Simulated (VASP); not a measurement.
## CdSe: single point with LDA

CdSe:

```xyz
2
Lattice="0.0000 3.0039 3.0039 3.0039 0.0000 3.0039 3.0039 3.0039 0.0000" Properties=species:S:1:pos:R:3 pbc="T T T"
Cd    0.0000    0.0000    0.0000
Se    1.5019    1.5019    1.5019
```

```json
{
  "Program": "VASP 6.6.1",
  "Task": "single point",
  "Functional": "LDA",
  "Potentials or basis": "VASP PAW LDA potentials, release 64 (Cd, Se)",
  "Cutoff": "500 eV",
  "k mesh": "10 × 10 × 10",
  "Occupations": "gaussian, width 0.02 eV",
  "Spin": "no spin polarisation"
}
```

```json
{
  "Pressure": "0.5 GPa",
  "Band gap on the k mesh": "0.44 eV"
}
```

Levels at points of the mesh, in eV from the valence-band top:
| k point | band 5 | band 6 | band 7 | band 8 | band 9 | band 10 | band 11 | band 12 | band 13 | band 14 |
| --- | --- | --- | --- | --- | --- | --- | --- | --- | --- | --- |
| (0.00, 0.00, 0.00) | -7.67 | -7.67 | 0.00 | 0.00 | 0.00 | 0.44 | 5.80 | 5.80 | 5.80 | 9.65 |
| (0.50, 0.00, 0.00) | -7.64 | -7.35 | -4.70 | -0.82 | -0.82 | 2.24 | 6.32 | 6.32 | 7.30 | 9.90 |
| (0.50, 0.50, 0.00) | -7.60 | -7.28 | -4.33 | -2.02 | -2.02 | 2.87 | 3.64 | 9.06 | 10.25 | 10.25 |

Wall time 19 s on 1 thread of Intel Xeon 8481C (shared host), peak memory 0.17 GiB.

Caveat: semilocal functionals underestimate gaps, and a narrow one can read as zero.
